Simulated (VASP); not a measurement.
A run of VASP 6.6.1:

The input POSCAR:

```
Pt
1.0
    0.0000000000      1.9623920487      1.9623920487
    1.9623920487      0.0000000000      1.9623920487
    1.9623920487      1.9623920487      0.0000000000
Pt
1
Direct
    0.0000000000      0.0000000000      0.0000000000
```

INCAR.step1

```
SYSTEM = Pt
ALGO = Normal
EDIFF = 1E-5
ENCUT = 630
GGA = PE
GGA_COMPAT = .False.
ISMEAR = 0
LASPH = .True.
LCHARG = .False.
LREAL = .False.
LWAVE = .True.
NBANDS = 15
NELM = 120
PREC = Accurate
SIGMA = 0.1
```

The input INCAR.step2:

```
SYSTEM = Pt
ALGO = Normal
BPARAM = 11.95
CPARAM = 0.0093
EDIFF = 1E-6
ENCUT = 630
GGA_COMPAT = .False.
ISIF = 2
ISMEAR = 0
ISTART = 1
IVDW_NL = 2
LASPH = .True.
LCHARG = .False.
LMIXTAU = .True.
LREAL = .False.
LUSE_VDW = .True.
LWAVE = .False.
METAGGA = R2SCAN
NBANDS = 15
NELM = 120
PREC = Accurate
SIGMA = 0.1
```

KPOINTS

```
k-points
0
Gamma
  18 18 18
  0 0 0
```

Potentials or basis: VASP PAW PBE potentials, release 64 (Pt_sv_GW).

Launch:

```sh
$ cat potpaw_PBE.64/Pt_sv_GW/POTCAR > POTCAR
$ cp INCAR.step1 INCAR
$ mpirun -np 1 vasp_std > vasp.out
$ cp INCAR.step2 INCAR
$ mpirun -np 1 vasp_std > vasp.out
```

Hardware: 1 thread of Intel(R) Xeon(R) Platinum 8488C (Sapphire Rapids) (shared host).

Question: How long does it take, and how much memory?

Answer: It took 110 s on 1 thread of Intel(R) Xeon(R) Platinum 8488C (Sapphire Rapids) (shared host), peak memory 0.27 GiB. Counts: k points 195.
